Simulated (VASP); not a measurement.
Crystal: MgI2.

```
CELL_PARAMETERS angstrom
4.11221 0.00000 0.00000
-2.05611 3.56128 0.00000
0.00000 0.00000 6.83382
ATOMIC_POSITIONS crystal
I 0.66667 0.33333 0.75000
I 0.33333 0.66667 0.25000
Mg 0.00000 0.00000 0.00000
```

Base run:

```yaml
Program: VASP 6.6.1
Functional: r2SCAN
Potentials_or_basis: VASP PAW PBE potentials, release 64 (I, Mg)
Cutoff: 520 eV
k_mesh: 8 × 8 × 4
Occupations: fermi-dirac, width 0.05 eV
Spin: no spin polarisation
```

Its results: band gap on the k mesh 4.10 eV (least direct gap 4.53 eV); pressure 0.7 GPa; largest force 0.229 eV/Å.

Task: The run is repeated on the same cell with these changes: functional from r2SCAN to LDA; potentials or basis from VASP PAW PBE potentials, release 64 (I, Mg) to VASP PAW LDA potentials, release 64 (I, Mg). What comes out?

Result: Band gap on the k mesh 3.34 eV (least direct gap 3.46 eV); pressure -1.6 GPa; largest force 0.304 eV/Å.

Caveats: spin-orbit coupling is left out, which moves the levels of the heavy elements; the PAW data sets were made with another functional, which shifts forces and pressure a little (at least some runs).

A k mesh can miss the band edges.

Wall times with 3 atoms in the input: LDA single point, 38 s; r2SCAN single point, 3.3 min. They ran on one MPI rank of Intel Xeon Platinum 8259CL (Skylake/Cascade Lake). Launch command: `mpirun -np 1 vasp_std > vasp.out`. This isn't a like-for-like benchmark. The hosts were shared, so the times are rough.
